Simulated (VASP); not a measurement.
A run of VASP 6.6.1:

INCAR

```
SYSTEM = BaO
ALGO = Normal ; EDIFF = 1E-7
EDIFFG = -0.03 ; ENCUT = 600
GGA = PS ; GGA_COMPAT = .False.
IBRION = 2 ; ISIF = 3
ISMEAR = 0 ; LASPH = .True.
LCHARG = .False. ; LREAL = .False.
LWAVE = .False. ; NELM = 120
NELMIN = 4 ; NSW = 60
PREC = Accurate ; SIGMA = 0.01
```

The input KPOINTS:

```
k-points
0
Gamma
  7 7 7
  0 0 0
```

Contents of POSCAR:

```
BaO
1.0
    0.0000000000      2.7500000000      2.7500000000
    2.7500000000      0.0000000000      2.7500000000
    2.7500000000      2.7500000000      0.0000000000
Ba O
1 1
Direct
    0.0000000000      0.0000000000      0.0000000000
    0.5000000000      0.5000000000      0.5000000000
```

Potentials or basis: VASP PAW PBE potentials, release 64 (Ba_sv, O).

Launch:

```console
$ cat potpaw_PBE.64/Ba_sv/POTCAR potpaw_PBE.64/O/POTCAR > POTCAR
$ mpirun -np 1 vasp_std > vasp.out
```

Hardware: 1 thread of AMD EPYC 7R43 64-Core Processor (Zen 3), with other jobs on the host.

Task: How long does it take, and how much memory?

Result: Wall time 31 s on 1 thread of AMD EPYC 7R43 64-Core Processor (Zen 3), with other jobs on the host, peak memory 0.15 GiB. Counts: scf iterations 34, k points 20, ion steps 3.
